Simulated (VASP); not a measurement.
# ScH5 (F-43m) in VASP: notebook

Runs on ScH5. Level: PBE. Tasks: single point.

All numbers are computed with VASP 6.6.1; they aren't measurements. Logs are shortened: lines on timing, memory, paths and dates and some standing lists are left out, and cuts for length are marked.

**1. The cell of the first run**

It takes space group F-43m (No. 216, cubic). The conventional cell has a = 5.107 Å, b = 5.107 Å, c = 5.107 Å, α = 90.00°, β = 90.00°, γ = 90.00°. Sc (site symmetry -43m) has 16 H at 2.12 to 2.21 Å within 2.8 Å. Within 2.8 Å of H (site symmetry -43m) lie 12 H at 2.11 Å and 4 Sc at 2.21 Å. H (site symmetry 3m) has 9 H at 1.77 to 2.11 Å and 3 Sc at 2.12 Å within 2.4 Å.

The cell was generated, and may not be a known phase.

**2. Single point, PBE, collinear spin**

Contents of INCAR:

```
SYSTEM = ScH5
ALGO = Normal
EDIFF = 1E-6
ENCUT = 500
GGA = PE
GGA_COMPAT = .FALSE.
ISIF = 2
ISMEAR = 0
ISPIN = 2
LASPH = .TRUE.
LCHARG = .FALSE.
LMAXMIX = 4
LORBIT = 11
LREAL = .FALSE.
LWAVE = .FALSE.
MAGMOM = 1 0 0 0 0 0
NBANDS = 21
NELM = 200
PREC = Accurate
SIGMA = 0.1
```

Contents of KPOINTS:

```
k-points
0
G
  6 6 6
  0 0 0
```

Contents of POSCAR:

```
ScH5
1.0
    0.0000000000      2.5535298627      2.5535298627
    2.5535298627      0.0000000000      2.5535298627
    2.5535298627      2.5535298627      0.0000000000
Sc H
1 5
Direct
    0.0000000000      0.0000000000      0.0000000000
    0.7500000000      0.7500000000      0.7500000000
    0.3774937222      0.3774937222      0.8675188334
    0.3774937222      0.8675188334      0.3774937222
    0.8675188334      0.3774937222      0.3774937222
    0.3774937222      0.3774937222      0.3774937222
```

Potentials or basis: VASP PAW PBE potentials, release 64 (Sc_sv, H).

The run is started by

```
cat potpaw_PBE.64/Sc_sv/POTCAR potpaw_PBE.64/H/POTCAR > POTCAR
mpirun -np 1 vasp_std > vasp.out
```

OUTCAR:

```text
SYSTEM = ScH5
   EDIFF = 1E-6
   ENCUT = 500
   GGA = PE
   ISIF = 2
   ISMEAR = 0
   ISPIN = 2
   LASPH = .TRUE.
   LORBIT = 11
   LREAL = .FALSE.
   NELM = 200
   PREC = Accurate

 ion  position               nearest neighbor table
   1  0.000  0.000  0.000-   3 2.12   4 2.12   5 2.12   4 2.12   5 2.12   6 2.12   3 2.12   5 2.12
                             6 2.12   3 2.12   4 2.12   6 2.12
   2  0.750  0.750  0.750-
   3  0.377  0.377  0.868-   1 2.12   1 2.12   1 2.12
   4  0.377  0.868  0.377-   1 2.12   1 2.12   1 2.12
   5  0.868  0.377  0.377-   1 2.12   1 2.12   1 2.12
   6  0.377  0.377  0.377-   1 2.12   1 2.12   1 2.12

  LATTYP: Found a face centered cubic cell.
 ALAT       =     5.1070597254

  Lattice vectors:

 A1 = (   0.0000000000,   2.5535298627,   2.5535298627)
 A2 = (   2.5535298627,   0.0000000000,   2.5535298627)
 A3 = (   2.5535298627,   2.5535298627,   0.0000000000)

Analysis of symmetry for initial positions (statically):
=====================================================================
 Subroutine PRICEL returns:
 Original cell was already a primitive cell.

 Routine SETGRP: Setting up the symmetry group for a
 face centered cubic supercell.

 Subroutine GETGRP returns: Found 24 space group operations
 (whereof 24 operations were pure point group operations)
 out of a pool of 48 trial point group operations.

The static configuration has the point symmetry T_d .

Analysis of symmetry for dynamics (positions and initial velocities):
=====================================================================
 Subroutine PRICEL returns:
 Original cell was already a primitive cell.

 Routine SETGRP: Setting up the symmetry group for a
 face centered cubic supercell.

 Subroutine GETGRP returns: Found 24 space group operations
 (whereof 24 operations were pure point group operations)
 out of a pool of 48 trial point group operations.

The dynamic configuration has the point symmetry T_d .

Analysis of structural, dynamic, and magnetic symmetry:
=====================================================================
 Subroutine PRICEL returns:
 Original cell was already a primitive cell.

 Routine SETGRP: Setting up the symmetry group for a
 face centered cubic supercell.

 Subroutine GETGRP returns: Found 24 space group operations
 (whereof 24 operations were pure point group operations)
 out of a pool of 48 trial point group operations.

The overall configuration has the point symmetry T_d .

 Subroutine INISYM returns: Found 24 space group operations
 (whereof 24 operations are pure point group operations),
 and found     1 'primitive' translations

----------------------------------------------------------------------------------------

                                     Primitive cell

  volume of cell :      33.3007

  direct lattice vectors                    reciprocal lattice vectors
     0.000000000  2.553529863  2.553529863    -0.195807383  0.195807383  0.195807383
     2.553529863  0.000000000  2.553529863     0.195807383 -0.195807383  0.195807383
     2.553529863  2.553529863  0.000000000     0.195807383  0.195807383 -0.195807383

  length of vectors
     3.611236564  3.611236564  3.611236564     0.339148336  0.339148336  0.339148336

  position of ions in fractional coordinates (direct lattice)
     0.000000000  0.000000000  0.000000000
     0.750000000  0.750000000  0.750000000
     0.377493722  0.377493722  0.867518833
     0.377493722  0.867518833  0.377493722
     0.867518833  0.377493722  0.377493722
     0.377493722  0.377493722  0.377493722

  ion indices of the primitive-cell ions
   primitive index   ion index
                 1           1
                 2           2
                 3           3
                 4           4
                 5           5
                 6           6

----------------------------------------------------------------------------------------

 KPOINTS: k-points

Automatic generation of k-mesh.
 Grid dimensions read from file:
 generate k-points for:    6    6    6

 Generating k-lattice:

  Cartesian coordinates                     Fractional coordinates (reciprocal lattice)
    -0.032634564  0.032634564  0.032634564     0.166666667  0.000000000  0.000000000
     0.032634564 -0.032634564  0.032634564     0.000000000  0.166666667  0.000000000
     0.032634564  0.032634564 -0.032634564     0.000000000  0.000000000  0.166666667

  Length of vectors
     0.056524723  0.056524723  0.056524723

  Shift w.r.t. Gamma in fractional coordinates (k-lattice)
     0.000000000  0.000000000  0.000000000

 Subroutine IBZKPT returns following result:
 ===========================================

 Found     16 irreducible k-points:

 Following reciprocal coordinates:
            Coordinates               Weight
  0.000000  0.000000  0.000000      1.000000
  0.166667  0.000000  0.000000      8.000000
  0.333333  0.000000  0.000000      8.000000
  0.500000  0.000000  0.000000      4.000000
  0.166667  0.166667  0.000000      6.000000
  0.333333  0.166667  0.000000     24.000000
[... 8 lines left out ...]
 -0.333333  0.333333  0.166667     24.000000
 -0.333333  0.500000  0.166667     12.000000
   k-points           NKPTS =     16   k-points in BZ     NKDIM =     16   number of bands    NBANDS=     21
   number of dos      NEDOS =    301   number of ions     NIONS =      6
   total plane-waves  NPLWV =  21952
   dimension x,y,z NGX =    28 NGY =   28 NGZ =   28
   dimension x,y,z NGXF=    56 NGYF=   56 NGZF=   56
   ions per type =               1   5
   NGX,Y,Z   is equivalent  to a cutoff of  12.89, 12.89, 12.89 a.u.
   NGXF,Y,Z  is equivalent  to a cutoff of  25.78, 25.78, 25.78 a.u.
 SYSTEM =  ScH5
   PREC   = accura    normal or accurate (medium, high low for compatibility)
   ISTART =      0    job   : 0-new  1-cont  2-samecut
   ICHARG =      2    charge: 1-file 2-atom 10-const
   ISPIN  =      2    spin polarized calculation?
   LNONCOLLINEAR =      F non collinear calculations
   LSORBIT =      F    spin-orbit coupling
   LASPH  =      T    aspherical Exc in radial PAW
   ENCUT  =  500.0 eV  36.75 Ry    6.06 a.u.   6.58  6.58  6.58*2*pi/ulx,y,z
   NELM   =    200;   NELMIN=  2; NELMDL= -5     # of ELM steps
   EDIFF  = 0.1E-05   stopping-criterion for ELM
   LREAL  =      F    real-space projection
[... 7 lines left out ...]
   TEBEG  =    0.0;   TEEND  =   0.0 temperature during run
   PSTRESS=    0.0 pullay stress
   NELECT =      16.0000    total number of electrons
   NUPDOWN=      -1.0000    fix difference up-down
   EMIN   =  10.00;   EMAX   =-10.00  energy-range for DOS
   EFERMI =   0.00;   METHOD = LEGACY
   ISMEAR =     0;   SIGMA  =   0.10  broadening in eV -4-tet -1-fermi 0-gaus
   EFERMI_NEDOS =   21; number of points for ismear=-14 and -15
   IALGO  =     38    algorithm
   IMIX   =      4    mixing-type and parameters
     AMIX     =   0.40;   BMIX     =  1.00
     AMIX_MAG =   1.60;   BMIX_MAG =  1.00
  volume/ion in A,a.u.               =       5.55        37.45
  Fermi-wavevector in a.u.,A,eV,Ry     =   1.282224  2.423052 22.369315  1.644098
  Thomas-Fermi vector in A             =   2.414548
   LORBIT       =     11    0 simple, 1 ext, 2 COOP (PROOUT), +10 PAW based schemes
   GGA     = PE    functional components
   LHFCALC =     F    Hartree Fock is set to
   AEXX    =    0.0000 exact exchange contribution
   IVDW    =     0    specifies the selected vdW correction
   LEPSILON=     F    determine dielectric tensor
   LRPA    =     F    only Hartree local field effects (RPA)
 spin polarized calculation
 Gauss-broadening in eV      SIGMA  =   0.10
  energy-cutoff  :      500.00
  volume of cell :       33.30
 maximum number of plane-waves:       869
 NGX is ok and might be reduce to    28
   NGX = 13   NGY = 13   NGZ = 13

 number of electron      15.9999997 magnetization      -0.0035150

 number of electron      15.9999997 magnetization       0.0002426

 Free energy of the ion-electron system (eV)
  ---------------------------------------------------
  ext. energy  EPLUGINS =         0.00000000
  ---------------------------------------------------
  free energy    TOTEN  =       -21.38455904 eV

  energy without entropy =      -21.37939050  energy(sigma->0) =      -21.38197477

 E-fermi :   3.2839     XC(G=0): -11.0362

 val. band max:        3.2274460420   @ k =   0.0000   0.0000   0.0000
 cond. band min:       3.3036223494   @ k =   0.3333   0.3333   0.0000
 fundamental gap:      0.0761763074
 Fermi energy:         3.2838804174

 spin component 1

 k-point     1 :       0.0000    0.0000    0.0000
  band No.  band energies     occupation
      1     -44.9929      1.00000
      2     -23.5887      1.00000
      3     -23.5887      1.00000
      4     -23.5887      1.00000
      5      -7.6026      1.00000
      6       3.2273      0.78812
[... 344 lines left out ...]
      6      -2.2711      1.00000
[... 12 lines left out ...]
     19      22.4431      0.00000
     20      23.0223      0.00000
 Fermi energy:         3.2838804174

 spin component 2

 k-point     1 :       0.0000    0.0000    0.0000
  band No.  band energies     occupation
      1     -44.9929      1.00000
      2     -23.5887      1.00000
      3     -23.5887      1.00000
      4     -23.5887      1.00000
      5      -7.6025      1.00000
      6       3.2274      0.78759
[... 344 lines left out ...]
      6      -2.2709      1.00000
[... 12 lines left out ...]
     19      22.4431      0.00000
     20      23.0223      0.00000
 [bands above 20 left out]

------------------------ aborting loop because EDIFF is reached ----------------------------------------

  FORCE on cell =-STRESS in cart. coord.  units (eV):
  Direction    XX          YY          ZZ          XY          YZ          ZX
  --------------------------------------------------------------------------------------
  -------------------------------------------------------------------------------------
  Total        0.0002168      0.0002168      0.0002168      0.0000000     -0.0000000      0.0000000
  in kB        0.0104326      0.0104326      0.0104326      0.0000000     -0.0000000      0.0000000
  external PRESSURE =       0.0104326 kB  Pullay stress =       0.0000000 kB

 VOLUME and BASIS-vectors are now :
 -----------------------------------------------------------------------------
  energy-cutoff  :      500.00
  volume of cell :       33.30
      direct lattice vectors                 reciprocal lattice vectors
     0.000000000  2.553529863  2.553529863    -0.195807383  0.195807383  0.195807383
     2.553529863  0.000000000  2.553529863     0.195807383 -0.195807383  0.195807383
     2.553529863  2.553529863  0.000000000     0.195807383  0.195807383 -0.195807383

 POSITION                                       TOTAL-FORCE (eV/Angst)
 -----------------------------------------------------------------------------------
      0.00000      0.00000      0.00000         0.000000     -0.000000     -0.000000
      3.83029      3.83029      3.83029         0.000000     -0.000000     -0.000000
      3.17918      3.17918      1.92788         0.000391      0.000391     -0.000391
      3.17918      1.92788      3.17918         0.000391     -0.000391      0.000391
      1.92788      3.17918      3.17918        -0.000391      0.000391      0.000391
      1.92788      1.92788      1.92788        -0.000391     -0.000391     -0.000391
 -----------------------------------------------------------------------------------
    total drift:                               -0.000000     -0.000000     -0.000000

  FREE ENERGIE OF THE ION-ELECTRON SYSTEM (eV)
  ---------------------------------------------------
  free  energy   TOTEN  =       -21.3845590428 eV

  energy  without entropy=      -21.3793905014  energy(sigma->0) =      -21.38197477

 total charge

# of ion       s       p       d       tot
------------------------------------------
    1        2.155   6.164   1.274   9.592
    2        0.461   0.010   0.000   0.472
    3        0.476   0.013   0.000   0.490
    4        0.476   0.013   0.000   0.490
    5        0.476   0.013   0.000   0.490
    6        0.476   0.013   0.000   0.490
--------------------------------------------------
tot          4.521   6.228   1.274  12.023

 magnetization (x)

# of ion       s       p       d       tot
------------------------------------------
    1       -0.000   0.000   0.000   0.000
    2       -0.000   0.000   0.000  -0.000
    3        0.000   0.000   0.000   0.000
    4        0.000   0.000   0.000   0.000
    5        0.000   0.000   0.000   0.000
    6        0.000   0.000   0.000   0.000
--------------------------------------------------
tot          0.000   0.000   0.000   0.000
```

It took 39 s on 1 thread of Intel Xeon (Emerald Rapids), shared host; peak memory 0.17 GiB.

What came out:

```yaml
Free_energy: -21.3846 eV
Pressure: 0.0 GPa
Band_gap_on_the_k_mesh: zero (filled and empty bands overlap)
Net_moment: 0.00 μB per cell
Valence_electrons_inside_the_program's_atomic_spheres: Sc 9.59; H 0.47, 0.49 (each value once)
```

**3. Single point, PBE**

Contents of INCAR:

```
PREC = Accurate ; ENCUT = 500
EDIFF = 1E-6 ; ISMEAR = 0
SIGMA = 0.1 ; LREAL = False
LASPH = True ; NELM = 120
ALGO = Normal ; ISIF = 2
LWAVE = False ; LCHARG = False
GGA = PE ; NBANDS = 17
GGA_COMPAT = False
```

Contents of KPOINTS:

```
Automatic mesh
0
Gamma
  12 12 12
```

Contents of POSCAR:

```
ScH5
1.0
    0.0000000000      2.5541657340      2.5541657340
    2.5541657340      0.0000000000      2.5541657340
    2.5541657340      2.5541657340      0.0000000000
Sc H
1 5
Direct
    0.0000000000      0.0000000000      0.0000000000
    0.7500000000      0.7500000000      0.7500000000
    0.3776068576      0.3776068576      0.8671794271
    0.3776068576      0.8671794271      0.3776068576
    0.8671794271      0.3776068576      0.3776068576
    0.3776068576      0.3776068576      0.3776068576
```

Potentials or basis: VASP PAW PBE potentials, release 64 (Sc_sv, H).

The run is started by

```
cat potpaw_PBE.64/Sc_sv/POTCAR potpaw_PBE.64/H/POTCAR > POTCAR
mpirun -np 1 vasp_std > vasp.out
```

Run time: 41 s. Hardware: 1 thread of Intel Xeon 8481C, shared host; peak memory 0.18 GiB.

The run converged. Its results:

* Free energy: -21.4231 eV
* Pressure: -0.1 GPa
* Largest force: 0.005 eV/Å
* Band gap on the k mesh: zero (bands 8 and 9 overlap by 0.39 eV)

Forces on the atoms (eV/Å):
```
Sc   0.000  0.000  0.000
H    0.000  0.000  0.000
H   -0.003 -0.003  0.003
H   -0.003  0.003 -0.003
H    0.003 -0.003 -0.003
H    0.003  0.003  0.003
```

Levels at points of the mesh, in eV from the Fermi level:
| k point | band 6 | band 7 | band 8 | band 9 | band 10 | band 11 |
| --- | --- | --- | --- | --- | --- | --- |
| (0.00, 0.00, 0.00) | -0.16 | -0.16 | -0.16 | 0.37 | 2.82 | 2.82 |
| (0.50, 0.00, 0.00) | -6.54 | -1.07 | -1.07 | 0.42 | 3.74 | 3.74 |
| (0.50, 0.50, 0.00) | -5.79 | -4.00 | 0.16 | 0.16 | 3.72 | 4.08 |

The gap in the log of VASP goes by the Fermi energy; the results here count the filled bands.